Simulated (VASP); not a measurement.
Input of a VASP 6.6.1 run:

File INCAR:

```
SYSTEM = Si
ALGO     = Normal         ! electronic algorithm
EDIFF    = 1E-6           ! SCF threshold, eV
ENCUT    = 500            ! plane-wave cutoff, eV
GGA      = PE             ! functional
GGA_COMPAT= .FALSE.      
ISIF     = 2              ! what is computed and relaxed
ISMEAR   = 0              ! smearing method
LASPH    = .TRUE.         ! aspherical terms in the spheres
LCHARG   = .FALSE.        ! write CHGCAR
LREAL    = .FALSE.        ! projectors in reciprocal space
LWAVE    = .FALSE.        ! write WAVECAR
NBANDS   = 16             ! bands
NELM     = 120            ! most SCF steps
PREC     = Accurate       ! precision mode
SIGMA    = 0.02           ! smearing width, eV
```

KPOINTS

```
k-points
0
G
  8 8 6
  0 0 0
```

File POSCAR:

```
Si
1.0
    3.8676348667      0.0000000000      0.0000000000
    0.0000000000      3.8676348667      0.0000000000
    0.0000000000      0.0000000000      5.4696616680
Si
4
Direct
    0.0000000000      0.0000000000      0.0000000000
    0.0000000000      0.5000000000      0.2500000000
    0.5000000000      0.5000000000      0.5000000000
    0.5000000000      1.0000000000      0.7500000000
```

Potentials or basis: VASP PAW PBE potentials, release 64 (Si).

The run is started by

```bash
$ cat potpaw_PBE.64/Si/POTCAR > POTCAR
$ mpirun -np 1 vasp_std > vasp.out
```

**Question.** Predict the pressure.

**Answer.** 0.0 GPa.

**Question.** Predict the band gap on the k mesh.

**Answer.** 0.61 eV.

A k mesh can miss the band edges.

Cost: the PBE single point behind this (4 atoms in its input) needed 39 s of wall time on one MPI rank of Intel Xeon 8481C. The host was shared, so the time is rough.
